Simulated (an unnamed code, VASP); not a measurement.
# One calculation of NbSnSe4, two programs

```
CELL_PARAMETERS angstrom
3.48820 0.00000 0.00000
-1.74410 3.02087 0.00000
0.00000 0.00000 13.74169
ATOMIC_POSITIONS crystal
Nb 0.33333 0.66667 0.50000
Sn 0.33333 0.66667 0.00000
Se 0.00000 0.00000 0.12088
Se 0.66667 0.33333 0.37361
Se 0.66667 0.33333 0.62639
Se 0.00000 0.00000 0.87912
```

Change from the starting cell: species swapped into the NbMoSe4 type (P-6m2, No. 187).

Alike in both runs: task relaxation of cell and atoms; functional PBE; k mesh 4 × 4 × 1; occupations gaussian, width 0.15 eV; no spin polarisation.

|  | VASP | unnamed code |
| --- | --- | --- |
| version | VASP 6.6.1 | unnamed code |
| potentials or method | VASP PAW PBE potentials, release 64 (Nb_sv, Sn_d, Se), cutoff 500 eV | scalar-relativistic, plane waves, PAW |
| valence electrons in the cell | 51 | 91 |

```csv
,VASP,unnamed code,unnamed code less VASP
"gap on the k mesh at the Fermi level, each at its own relaxed structure (eV)",none,none,-
relaxed volume (Å³/atom),26.42,27.05,+0.624
relaxed cell length with the largest relative difference (Å),13.830,14.174,+0.3439
```

A gap of «none» marks a metal or a gap that the smearing closes. VASP's potentials hold 51 valence electrons a cell and the unnamed code's 91, so a difference there can come from the potentials and not from the codes.

The k mesh is coarse, so the values compare programs but aren't converged.

Cost of the runs:

|  | VASP | unnamed code |
| --- | --- | --- |
| wall time | not given | 20 s |
| run on | 1 core | 1 thread |
| processor | Intel Xeon Platinum 8488C (Sapphire Rapids) | Arm Neoverse V1 |
| launch command | `mpirun -np 1 vasp_std > vasp.out` | `dft run input.yaml --threads 1 --pin off --max-ram 2560MiB --backend cpu --events-out ev --progress --plain --runs-dir out` |

Each time is that of a single run on a host shared with other jobs, which can slow it. The unnamed code's time covers its whole relaxation, of 5 steps. The unnamed code was a development build. These times show the scale of the cost.
